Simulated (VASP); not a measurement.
# Si2C (Cmcm) in VASP: a series of runs

Runs on Si2C. Level: PBE. Tasks: single point, relaxation of cell and atoms.

Everything below comes from runs of VASP 6.6.1. Logs are shortened: lines on timing, memory, paths and dates and some standing lists are left out, and cuts for length are marked.

## (1) The cell of the first run

The structure is orthorhombic, space group Cmcm (No. 63). The conventional cell has a = 8.190 Å, b = 4.728 Å, c = 4.463 Å, α = 90.00°, β = 90.00°, γ = 90.00°. Si (site symmetry m) has 7 Si at 2.73 Å and 5 C at 2.73 Å within 3.6 Å. C (site symmetry m2m) has 10 Si at 2.73 Å and 2 C at 2.73 Å within 3.6 Å.

## (2) Single point, PBE

INCAR

```
SYSTEM = Si2C
ALGO     = Normal         ! electronic algorithm
EDIFF    = 1E-7           ! SCF threshold, eV
ENCUT    = 520            ! plane-wave cutoff, eV
GGA      = PE             ! functional
ISIF     = 2              ! what is computed and relaxed
ISMEAR   = 0              ! smearing method
LASPH    = .TRUE.         ! aspherical terms in the spheres
LCHARG   = .FALSE.        ! write CHGCAR
LREAL    = .FALSE.        ! projectors in reciprocal space
LWAVE    = .FALSE.        ! write WAVECAR
NBANDS   = 21             ! bands
NELM     = 60             ! most SCF steps
PREC     = Accurate       ! precision mode
SIGMA    = 0.1            ! smearing width, eV
```

KPOINTS

```
k-points
0
G
  6 6 4
  0 0 0
```

POSCAR

```
Si2C
1.0
    4.0948991000     -2.3641911000      0.0000000000
    4.0948991000      2.3641911000      0.0000000000
    0.0000000000      0.0000000000      4.4629304300
Si C
4 2
Direct
    0.6666666700      0.0000000000      0.2500000000
    0.0000000000      0.3333333300      0.2500000000
    0.3333333300      0.0000000000      0.7500000000
    0.0000000000      0.6666666700      0.7500000000
    0.3333333300      0.6666666700      0.2500000000
    0.6666666700      0.3333333300      0.7500000000
```

Potentials or basis: VASP PAW PBE potentials, release 64 (Si, C).

The run is started by

```console
$ cat potpaw_PBE.64/Si/POTCAR potpaw_PBE.64/C/POTCAR > POTCAR
$ mpirun -np 1 vasp_std > vasp.out
```

OUTCAR:

```text
SYSTEM = Si2C
   EDIFF = 1E-7
   ENCUT = 520
   GGA = PE
   ISIF = 2
   ISMEAR = 0
   LASPH = .TRUE.
   LREAL = .FALSE.
   NELM = 60
   PREC = Accurate

 ion  position               nearest neighbor table
   1  0.667  0.000  0.250-   2 2.73   2 2.73   2 2.73   4 2.73   4 2.73   3 2.73   3 2.73
   2  0.000  0.333  0.250-   1 2.73   1 2.73   1 2.73   3 2.73   3 2.73   4 2.73   4 2.73
   3  0.333  0.000  0.750-   4 2.73   4 2.73   4 2.73   2 2.73   2 2.73   1 2.73   1 2.73
   4  0.000  0.667  0.750-   3 2.73   3 2.73   3 2.73   1 2.73   1 2.73   2 2.73   2 2.73
   5  0.333  0.667  0.250-
   6  0.667  0.333  0.750-

  LATTYP: Found a hexagonal cell.
 ALAT       =     4.7283821965
 C/A-ratio  =     0.9438599175

  Lattice vectors:

 A1 = (  -4.0948991000,  -2.3641911000,   0.0000000000)
 A2 = (   4.0948991000,  -2.3641911000,   0.0000000000)
 A3 = (   0.0000000000,   0.0000000000,   4.4629304300)

Analysis of symmetry for initial positions (statically):
=====================================================================
 Subroutine PRICEL returns:
 Original cell was already a primitive cell.

 Routine SETGRP: Setting up the symmetry group for a
 hexagonal supercell.

 Subroutine GETGRP returns: Found  8 space group operations
 (whereof  4 operations were pure point group operations)
 out of a pool of 24 trial point group operations.

The static configuration has the point symmetry C_2h.
 The point group associated with its full space group is D_2h.

Analysis of symmetry for dynamics (positions and initial velocities):
=====================================================================
 Subroutine PRICEL returns:
 Original cell was already a primitive cell.

 Routine SETGRP: Setting up the symmetry group for a
 hexagonal supercell.

 Subroutine GETGRP returns: Found  8 space group operations
 (whereof  4 operations were pure point group operations)
 out of a pool of 24 trial point group operations.

The dynamic configuration has the point symmetry C_2h.
 The point group associated with its full space group is D_2h.

 Subroutine INISYM returns: Found  8 space group operations
 (whereof  4 operations are pure point group operations),
 and found     1 'primitive' translations

----------------------------------------------------------------------------------------

                                     Primitive cell

  volume of cell :      86.4124

  direct lattice vectors                    reciprocal lattice vectors
     4.094899100 -2.364191100  0.000000000     0.122103131 -0.211488826  0.000000000
     4.094899100  2.364191100  0.000000000     0.122103131  0.211488826  0.000000000
     0.000000000  0.000000000  4.462930430     0.000000000  0.000000000  0.224068023

  length of vectors
     4.728382197  4.728382197  4.462930430     0.244206261  0.244206261  0.224068023

  position of ions in fractional coordinates (direct lattice)
     0.666666670  0.000000000  0.250000000
     0.000000000  0.333333330  0.250000000
     0.333333330  0.000000000  0.750000000
     0.000000000  0.666666670  0.750000000
     0.333333330  0.666666670  0.250000000
     0.666666670  0.333333330  0.750000000

  ion indices of the primitive-cell ions
   primitive index   ion index
                 1           1
                 2           2
                 3           3
                 4           4
                 5           5
                 6           6

----------------------------------------------------------------------------------------

 KPOINTS: k-points

Automatic generation of k-mesh.
 Grid dimensions read from file:
 generate k-points for:    6    6    4

 Generating k-lattice:

  Cartesian coordinates                     Fractional coordinates (reciprocal lattice)
     0.020350522 -0.035248138  0.000000000     0.166666667  0.000000000  0.000000000
     0.020350522  0.035248138  0.000000000     0.000000000  0.166666667  0.000000000
     0.000000000  0.000000000  0.056017006     0.000000000  0.000000000  0.250000000

  Length of vectors
     0.040701044  0.040701044  0.056017006

  Shift w.r.t. Gamma in fractional coordinates (k-lattice)
     0.000000000  0.000000000  0.000000000

 Subroutine IBZKPT returns following result:
 ===========================================

 Found     39 irreducible k-points:

 Following reciprocal coordinates:
            Coordinates               Weight
  0.000000  0.000000  0.000000      1.000000
  0.166667  0.000000  0.000000      4.000000
  0.166667  0.166667  0.000000      2.000000
  0.333333 -0.000000  0.000000      4.000000
  0.333333  0.333333  0.000000      2.000000
  0.500000  0.000000  0.000000      2.000000
[... 16 lines left out ...]
  0.500000  0.166667  0.250000      8.000000
  0.333333  0.500000  0.250000      8.000000
 [... further k-points ...]
   k-points           NKPTS =     39   k-points in BZ     NKDIM =     39   number of bands    NBANDS=     21
[... 32 lines left out ...]
   ISMEAR =     0;   SIGMA  =   0.10  broadening in eV -4-tet -1-fermi 0-gaus
   EFERMI_NEDOS =   21; number of points for ismear=-14 and -15
   IALGO  =     38    algorithm
   IMIX   =      4    mixing-type and parameters
     AMIX     =   0.40;   BMIX     =  1.00
     AMIX_MAG =   1.60;   BMIX_MAG =  1.00
  volume/ion in A,a.u.               =      14.40        97.19
  Fermi-wavevector in a.u.,A,eV,Ry     =   1.068120  2.018454 15.522612  1.140880
  Thomas-Fermi vector in A             =   2.203758
   LORBIT       =      0    0 simple, 1 ext, 2 COOP (PROOUT), +10 PAW based schemes
   GGA     = PE    functional components
   LHFCALC =     F    Hartree Fock is set to
   AEXX    =    0.0000 exact exchange contribution
   IVDW    =     0    specifies the selected vdW correction
   LEPSILON=     F    determine dielectric tensor
   LRPA    =     F    only Hartree local field effects (RPA)
 non-spin polarized calculation
 Gauss-broadening in eV      SIGMA  =   0.10
  energy-cutoff  :      520.00
  volume of cell :       86.41
 maximum number of plane-waves:      2355
   NGX = 17   NGY = 17   NGZ = 17

 number of electron      23.9999999 magnetization

 Free energy of the ion-electron system (eV)
  ---------------------------------------------------
  ext. energy  EPLUGINS =         0.00000000
  ---------------------------------------------------
  free energy    TOTEN  =       -28.91679709 eV

  energy without entropy =      -28.88390727  energy(sigma->0) =      -28.90035218

 E-fermi :   7.1826     XC(G=0): -10.7463

 val. band max:        7.1791936039   @ k =   0.5000   0.0000   0.2500
 cond. band min:       7.1924662884   @ k =   0.1667   0.0000   0.2500
 fundamental gap:      0.0132726845
 Fermi energy:         7.1825742643

 k-point     1 :       0.0000    0.0000    0.0000
  band No.  band energies     occupation
      1      -6.4384      2.00000
      2      -1.5378      2.00000
      3       0.0294      2.00000
      4       1.3714      2.00000
      5       1.4352      2.00000
      6       1.6650      2.00000
[... 13 lines left out ...]
     20      12.8671      0.00000
     21      13.0713      0.00000

 k-point     2 :       0.1667    0.0000    0.0000
  band No.  band energies     occupation
      1      -6.2144      2.00000
      2      -1.8197      2.00000
      3      -0.2985      2.00000
      4      -0.0500      2.00000
      5       1.2937      2.00000
      6       1.5889      2.00000
[... 13 lines left out ...]
     20      12.2615      0.00000
     21      13.2222      0.00000

 k-point     3 :       0.1667    0.1667    0.0000
  band No.  band energies     occupation
      1      -6.2139      2.00000
      2      -1.5566      2.00000
      3      -1.1552      2.00000
      4       0.8561      2.00000
      5       1.0133      2.00000
      6       1.5883      2.00000
[... 13 lines left out ...]
     20      12.6569      0.00000
     21      12.6719      0.00000
[... 457 lines left out ...]
 k-point    23 :       0.5000    0.1667    0.2500
  band No.  band energies     occupation
      1      -4.4923      2.00000
      2      -3.2885      2.00000
      3      -1.9382      2.00000
      4      -1.1537      2.00000
      5       0.3413      2.00000
      6       1.3320      2.00000
[... 13 lines left out ...]
     20      11.4989      0.00000
     21      12.6080      0.00000

 k-point    24 :       0.3333    0.5000    0.2500
  band No.  band energies     occupation
      1      -4.4933      2.00000
      2      -3.1334      2.00000
      3      -2.3706      2.00000
      4      -0.8406      2.00000
      5       0.2545      2.00000
      6       1.4685      2.00000
[... 13 lines left out ...]
     20      11.5670      0.00000
     21      12.7856      0.00000

 [... further k-points ...]

------------------------ aborting loop because EDIFF is reached ----------------------------------------

  FORCE on cell =-STRESS in cart. coord.  units (eV):
  Direction    XX          YY          ZZ          XY          YZ          ZX
  --------------------------------------------------------------------------------------
  -------------------------------------------------------------------------------------
  Total      -10.5795659     -9.5865490     -6.4068291      0.0000000      0.0000000      0.0000000
  in kB     -196.1564238   -177.7448315   -118.7894385      0.0000000      0.0000000      0.0000000
  external PRESSURE =    -164.2302312 kB  Pullay stress =       0.0000000 kB

 VOLUME and BASIS-vectors are now :
 -----------------------------------------------------------------------------
  energy-cutoff  :      520.00
  volume of cell :       86.41
      direct lattice vectors                 reciprocal lattice vectors
     4.094899100 -2.364191100  0.000000000     0.122103131 -0.211488826  0.000000000
     4.094899100  2.364191100  0.000000000     0.122103131  0.211488826  0.000000000
     0.000000000  0.000000000  4.462930430     0.000000000  0.000000000  0.224068023

 POSITION                                       TOTAL-FORCE (eV/Angst)
 -----------------------------------------------------------------------------------
      2.72993     -1.57613      1.11573         0.413605      0.237902      0.000000
      1.36497      0.78806      1.11573        -0.413605      0.237902      0.000000
      1.36497     -0.78806      3.34720        -0.413605     -0.237902      0.000000
      2.72993      1.57613      3.34720         0.413605     -0.237902      0.000000
      4.09490      0.78806      1.11573         0.000000      0.300170     -0.000000
      4.09490     -0.78806      3.34720         0.000000     -0.300170      0.000000
 -----------------------------------------------------------------------------------
    total drift:                                0.000000      0.000000     -0.000000

  FREE ENERGIE OF THE ION-ELECTRON SYSTEM (eV)
  ---------------------------------------------------
  free  energy   TOTEN  =       -28.9167970905 eV

  energy  without entropy=      -28.8839072748  energy(sigma->0) =      -28.90035218
```

It took 38 s on 1 thread of AMD EPYC 9R45 (Zen 5), shared host; peak memory 0.19 GiB.

What came out:

```yaml
Free_energy: -28.9168 eV
Pressure: -16.4 GPa
Largest_force: 0.477 eV/Å
Band_gap_on_the_k_mesh: zero (bands 12 and 13 overlap by 3.21 eV)
```

Forces in eV/Å, atoms in the order of the input:
```
Si   0.414  0.238  0.000
Si  -0.414  0.238  0.000
Si  -0.414 -0.238  0.000
Si   0.414 -0.238  0.000
C    0.000  0.300  0.000
C    0.000 -0.300  0.000
```

Stress tensor (GPa, compression positive):
```
-19.62   0.00   0.00
  0.00 -17.77   0.00
  0.00   0.00 -11.88
```

Levels at points of the mesh, in eV from the Fermi level:
```tsv
k point	band 9	band 10	band 11	band 12	band 13	band 14	band 15	band 16
(0.00, 0.00, 0.00)	-4.13	-0.91	-0.70	0.04	0.11	0.19	0.75	1.01
(0.50, 0.00, 0.00)	-2.14	-1.73	-1.06	-0.31	0.17	0.83	1.06	1.27
(0.50, 0.50, 0.00)	-2.32	-1.53	-1.08	-0.17	-0.06	0.23	0.74	1.05
(0.00, 0.00, 0.50)	-3.50	-3.50	-2.55	-2.55	-2.54	-2.54	1.26	1.26
(0.50, 0.00, 0.50)	0.24	0.24	0.65	0.65	1.59	1.59	1.91	1.91
(0.50, 0.50, 0.50)	0.17	0.17	0.59	0.59	1.45	1.45	2.28	2.28
```

Caveat: the stress differs along the axes, from -20 to -12 GPa.

## (3) Relaxation of cell and atoms, PBE

INCAR

```
PREC     = Accurate       # precision mode
ENCUT    = 600            # plane-wave cutoff, eV
EDIFF    = 1E-7           # SCF threshold, eV
ISMEAR   = 0              # smearing method
SIGMA    = 0.1            # smearing width, eV
LREAL    = False          # projectors in reciprocal space
LASPH    = True           # aspherical terms in the spheres
NELM     = 100            # most SCF steps
ALGO     = Normal         # electronic algorithm
ISIF     = 3              # what is computed and relaxed
LWAVE    = False          # write WAVECAR
LCHARG   = False          # write CHGCAR
GGA      = PE             # functional
IBRION   = 2              # ionic algorithm
NSW      = 90             # ionic steps
EDIFFG   = -0.04          # ionic threshold
```

KPOINTS

```
Automatic mesh
0
Gamma
  6 6 4
```

POSCAR is that of step 2.

Potentials or basis: VASP PAW PBE potentials, release 64 (Si, C).

The run is started by

```console
$ cat potpaw_PBE.64/Si/POTCAR potpaw_PBE.64/C/POTCAR > POTCAR
$ mpirun -np 1 vasp_std > vasp.out
```

Wall time 16 min (1 thread of AMD EPYC 9R45 (Zen 5), shared host); peak memory 0.24 GiB.

Results (log left out):

| Item | Value |
| --- | --- |
| Free energy | -35.4093 eV |
| Relaxed volume | 13.04 Å³/atom |
| Relaxed cell | a = 4.782 Å, b = 4.782 Å, c = 6.088 Å, α = 90.00°, β = 90.00°, γ = 34.20° |
| Space group after relaxing (to 0.1 Å) | Fmmm (No. 69) |
| Pressure after relaxing | 0.1 GPa |
| Largest force after relaxing | 0.013 eV/Å |
| Band gap on the k mesh | zero (bands 12 and 13 overlap by 2.66 eV) |

Forces on the atoms (eV/Å):
```
Si  -0.011  0.007  0.000
Si   0.011  0.007  0.000
Si   0.011 -0.007  0.000
Si  -0.011 -0.007  0.000
C    0.000 -0.003  0.000
C    0.000  0.003  0.000
```

Stress tensor (GPa, compression positive):
```
0.04 0.00 0.00
0.00 0.04 0.00
0.00 0.00 0.16
```

Final structure:
```
CELL_PARAMETERS angstrom
4.57087 -1.40622 0.00000
4.57087 1.40622 0.00000
0.00000 0.00000 6.08751
ATOMIC_POSITIONS crystal
Si 0.60617 0.11728 0.25000
Si 0.88272 0.39383 0.25000
Si 0.39383 0.88272 0.75000
Si 0.11728 0.60617 0.75000
C 0.24482 0.75518 0.25000
C 0.75518 0.24482 0.75000
```

Levels at points of the mesh, in eV from the Fermi level:
```csv
k point,band 9,band 10,band 11,band 12,band 13,band 14,band 15,band 16
"(0.00, 0.00, 0.00)",-2.78,-2.24,-1.10,-0.92,2.67,3.56,3.88,3.93
"(0.50, 0.00, 0.00)",-3.27,-3.26,-2.30,-2.25,0.19,0.24,1.08,1.14
"(0.50, 0.50, 0.00)",-2.86,-2.49,-1.92,-0.17,2.29,2.47,3.33,3.90
"(0.00, 0.00, 0.50)",-2.98,-2.98,1.00,1.00,1.10,1.10,4.31,4.31
"(0.50, 0.00, 0.50)",-2.67,-2.67,-1.67,-1.67,-0.19,-0.19,1.02,1.02
"(0.50, 0.50, 0.50)",-3.08,-3.08,-2.10,-2.10,1.18,1.18,3.79,3.79
```

Caveat: a cell axis changed by over 15 % at a fixed basis, so the end point is rough.

## (4) Single point, PBE, collinear spin

INCAR

```
SYSTEM = Si2C
ALGO = Normal
EDIFF = 1E-6
ENCUT = 520
GGA = PE
ISIF = 2
ISMEAR = 0
ISPIN = 2
LASPH = .TRUE.
LCHARG = .TRUE.
LELF = .TRUE.
LORBIT = 11
LREAL = .FALSE.
LVHAR = .TRUE.
LWAVE = .FALSE.
MAGMOM = 0 0 0 0 1 1
NBANDS = 25
NELM = 150
PREC = Accurate
SIGMA = 0.1
```

KPOINTS

```
k-points
0
G
  6 6 4
  0 0 0
```

POSCAR is that of step 3.

The run is started by

```console
$ cat potpaw_PBE.64/Si/POTCAR potpaw_PBE.64/C/POTCAR > POTCAR
$ mpirun -np 1 vasp_std > vasp.out
```

Run time: 2.1 min. Hardware: 1 thread of AMD EPYC 9R45 (Zen 5), shared host; peak memory 0.27 GiB.

It converged, with:

```yaml
Free_energy: -28.9168 eV
Pressure: -16.4 GPa
Largest_force: 0.477 eV/Å
Band_gap_on_the_k_mesh: zero (filled and empty bands overlap)
Net_moment: 0.00 μB per cell
Valence_electrons_inside_the_program's_atomic_spheres: Si 1.48; C 2.04
```

Forces on the atoms (eV/Å):
```
Si   0.414  0.238  0.000
Si  -0.414  0.238  0.000
Si  -0.414 -0.238  0.000
Si   0.414 -0.238  0.000
C    0.000  0.300  0.000
C    0.000 -0.300  0.000
```

Stress tensor (GPa, compression positive):
```
-19.62   0.00   0.00
  0.00 -17.77   0.00
  0.00   0.00 -11.88
```

Levels at points of the mesh, in eV from the Fermi level:
Spin up:
```csv
k point,band 8,band 9,band 10,band 11,band 12,band 13,band 14,band 15,band 16,band 17
"(0.00, 0.00, 0.00)",-4.13,-4.13,-0.91,-0.70,0.04,0.11,0.19,0.75,1.01,1.29
"(0.50, 0.00, 0.00)",-3.83,-2.14,-1.73,-1.06,-0.31,0.17,0.83,1.06,1.27,2.33
"(0.50, 0.50, 0.00)",-3.76,-2.32,-1.53,-1.08,-0.17,-0.06,0.23,0.74,1.05,2.82
"(0.00, 0.00, 0.50)",-3.72,-3.50,-3.50,-2.55,-2.55,-2.54,-2.54,1.26,1.26,4.38
"(0.50, 0.00, 0.50)",-5.02,0.24,0.24,0.65,0.65,1.59,1.59,1.91,1.91,3.94
"(0.50, 0.50, 0.50)",-5.06,0.17,0.17,0.59,0.59,1.45,1.45,2.28,2.28,3.23
```
Spin down:
```
           k point  band 9  band 10  band 11  band 12  band 13  band 14  band 15  band 16
(0.00, 0.00, 0.00)   -4.13    -0.91    -0.70     0.04     0.11     0.19     0.75     1.01
(0.50, 0.00, 0.00)   -2.14    -1.73    -1.06    -0.31     0.17     0.83     1.06     1.27
(0.50, 0.50, 0.00)   -2.32    -1.53    -1.08    -0.17    -0.06     0.23     0.74     1.05
(0.00, 0.00, 0.50)   -3.50    -3.50    -2.55    -2.55    -2.54    -2.54     1.26     1.26
(0.50, 0.00, 0.50)    0.24     0.24     0.65     0.65     1.59     1.59     1.91     1.91
(0.50, 0.50, 0.50)    0.17     0.17     0.59     0.59     1.45     1.45     2.28     2.28
```

Caveat: the stress differs along the axes, from -20 to -12 GPa.

## (5) Overview

```tsv
task	spin	cell	cutoff (eV)	gap on the mesh (eV)	pressure (GPa)	largest force (eV/Å)
single point	off	as given	520	none	-16.4	0.48
relaxation of cell and atoms	off	relaxed	600	none	0.1	0.01
single point	collinear	as given	520	none	-16.4	0.48
```

Alike in all rows: level PBE; potentials or basis VASP PAW PBE potentials, release 64 (Si, C); k mesh 6 × 6 × 4; smearing gaussian 0.1 eV.

Caveats: the stress differs along the axes, from -20 to -12 GPa (at least some runs); a cell axis changed by over 15 % at a fixed basis, so the end point is rough (at least some runs).

Total energies depend on the potentials used, so only differences within one code and one set of settings carry meaning.

The gap in the log of VASP goes by the Fermi energy; the results here count the filled bands.